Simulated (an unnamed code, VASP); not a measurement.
**One calculation of SnSe2, two programs**

```
Sn Se
1.0
     3.74967    0.00000    0.00000
    -1.87483    3.24731    0.00000
     0.00000    0.00000   32.00000
Sn Se
1 2
Cartesian
  0.0000 0.0000 16.0000
  0.0000 2.1649 17.7305
  0.0000 2.1649 14.2695
```

Alike in both runs: functional PBE; dispersion D3(BJ); k mesh 6 × 6 × 1; occupations gaussian, width 0.1 eV; no spin polarisation.

The unnamed code relaxed the structure, and its values are those at the end. VASP's run is a single point on that final structure, the one shown.

|  | VASP | unnamed code |
| --- | --- | --- |
| version | VASP 6.6.1 | unnamed code |
| potentials or method | VASP PAW PBE potentials, release 64 (Sn_d, Se), cutoff 400 eV | scalar-relativistic, plane waves, PAW |
| valence electrons in the cell | 26 | 46 |

```csv
,VASP,unnamed code,unnamed code less VASP
gap on the k mesh at the Fermi level (eV),none,none,-
rms of the force components (eV/Å),0.007,0.000,-0.0069
```

A gap of «none» marks a metal or a gap that the smearing closes. VASP's potentials hold 26 valence electrons a cell and the unnamed code's 46, so a difference there can come from the potentials and not from the codes.

Time and hardware:

- unnamed code: 53 s of wall time on 1 thread of an AMD EPYC 7R13 (Zen 3), started by `dft run input.yaml --threads 1 --pin off --max-ram 2560MiB --backend cpu --events-out ev --progress --plain --runs-dir out`.

Each time is that of a single run on a shared host, so it is rough. The unnamed code's time covers its whole relaxation, of 9 steps. The unnamed code was a development build.
